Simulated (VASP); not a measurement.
Runs of VASP 6.6.1 on AlNi. The structure is that of space group Cm (No. 8), or close to it. The cells are those of the table. 

```tsv
cell	further INCAR settings	gap on the mesh (eV)	pressure (GPa)	largest force (eV/Å)
a = 2.862, b = 2.862, c = 8.292 Å, angles 88.4, 88.4, 90.0°, 6 atoms	ALGO = Fast; EDIFF = 1e-07; NBANDS = 28	none	11.1	4.27
a = 2.862, b = 2.862, c = 9.809 Å, angles 87.2, 87.2, 90.0°, 6 atoms	ALGO = Fast; EDIFF = 1e-06; NBANDS = 28	none	(b)	1.12
a = 2.862, b = 2.862, c = 8.612 Å, angles 86.8, 86.8, 90.0°, 6 atoms	ALGO = Fast; EDIFF = 1e-07; NBANDS = 28	none	6.1	4.70
a = 2.862, b = 2.862, c = 9.340 Å, angles 85.6, 85.6, 90.0°, 6 atoms	ALGO = Fast; EDIFF = 1e-06; NBANDS = 28	none	-4.0	0.75
a = 2.862, b = 2.862, c = 11.805 Å, angles 87.7, 87.7, 90.0°, 6 atoms	ALGO = Fast; EDIFF = 1e-06; NBANDS = 28	none	(a)	1.01
a = 2.862, b = 2.862, c = 10.591 Å, angles 88.7, 88.7, 90.0°, 6 atoms	ALGO = Fast; EDIFF = 1e-06; NBANDS = 28	none	-5.9	0.92
```

Alike in all rows: task single point; level PBEsol; potentials or basis VASP PAW PBE potentials, release 64 (Al, Ni); no spin polarisation; k mesh 15 × 15 × 5; cutoff (eV) 520; smearing gaussian 0.15 eV.

**Question.** Estimate the missing entries.

**Answer.** (a) -4.5; (b) -6.7.

Caveats: the PAW data sets were made with another functional, which shifts forces and pressure a little; the cell stands under tension (at least some runs); the stress differs along the axes, from 9 to 14 GPa (at least some runs); the stress differs along the axes, from 4 to 10 GPa (at least some runs).

A gap of «none» marks levels without a gap at the run's occupations.

Cost: 6 timed runs behind this (PBEsol single point; inputs of 6 atoms) took 6 to 26 min of wall time each (median 6.6 min), on one MPI rank of various AMD EPYC and Intel Xeon processors. Launch command: `mpirun -np 1 vasp_std > vasp.out`. The hosts were shared with other jobs, which can slow a run.
